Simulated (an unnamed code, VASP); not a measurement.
# One calculation of Pt, two programs

File INCAR:

```
  ALGO = Fast
  EDIFF = 1E-6
  ENCUT = 520
  ISIF = 2
  ISMEAR = 0
  LASPH = True
  LCHARG = False
  LREAL = False
  LWAVE = False
  NBANDS = 11
  NELM = 60
  PREC = Accurate
  SIGMA = 0.15
```

Contents of KPOINTS:

```
k-points
0
Gamma
  20 20 20
```

Contents of POSCAR:

```
Pt
1.0
    0.0973383644      2.0343718164      2.0343718164
    2.0343718164      0.0973383644      2.0343718164
    2.0343718164      2.0343718164      0.0973383644
Pt
1
Direct
    0.0000000000      0.0000000000      0.0000000000
```

Input for the unnamed code:

```yaml
crystal:
  lattice:
    - [0.0973383644, 2.0343718164, 2.0343718164]
    - [2.0343718164, 0.0973383644, 2.0343718164]
    - [2.0343718164, 2.0343718164, 0.0973383644]
  atoms:
    - { symbol: Pt, position: [0.0, 0.0, 0.0] }
basis:
  ecutwfc: 420
kpoints:
  mp_grid: { grid: [20, 20, 20] }
hamiltonian:
  xc: lda
  pseudopotentials: { kind: paw, paw: { folder: soft_1 } }
scf:
  occupations: { method: gaussian, width: 0.15 }
output:
  forces: true
  stress: true
  eigenvalues: true
```

Change from the starting cell: equal engineering shear yz, xz and xy +0.0500, equal normal strain along x, y and z +0.0200.

Alike in both runs: task single point; functional LDA; k mesh 20 × 20 × 20; occupations gaussian, width 0.15 eV; no spin polarisation.

```csv
,VASP,unnamed code
version,VASP 6.6.1,unnamed code
potentials or method,"VASP PAW LDA potentials, release 64 (Pt), cutoff 520 eV","scalar-relativistic, plane waves, PAW"
valence electrons in the cell,10,18
```

|  | VASP | unnamed code | unnamed code less VASP |
| --- | --- | --- | --- |
| gap on the k mesh at the Fermi level (eV) | none | none | - |
| pressure (GPa) | -13.0 | -13.6 | -0.63 |
| traceless stress, the component that is largest in VASP (GPa) | -3.09 | -2.95 | +0.139 |

LDA's correlation is that of Perdew and Zunger in VASP and of Perdew and Wang (1992) in the unnamed code. A gap of «none» marks a metal or a gap that the smearing closes. VASP's potentials hold 10 valence electrons a cell and the unnamed code's 18, so a difference there can come from the potentials and not from the codes.

Neither program's run includes spin-orbit coupling.

Cost of the runs:

- unnamed code: 4.6 s of wall time on 1 thread of an Intel Xeon 6975P-C (Granite Rapids), started by `dft run input.yaml --threads 1 --pin off --max-ram 2048MiB --backend cpu --events-out ev --progress --plain --runs-dir out`.

Each time is that of a single run on a host shared with other jobs, which can slow it. A time includes anything else that the run computed. The unnamed code was a development build.
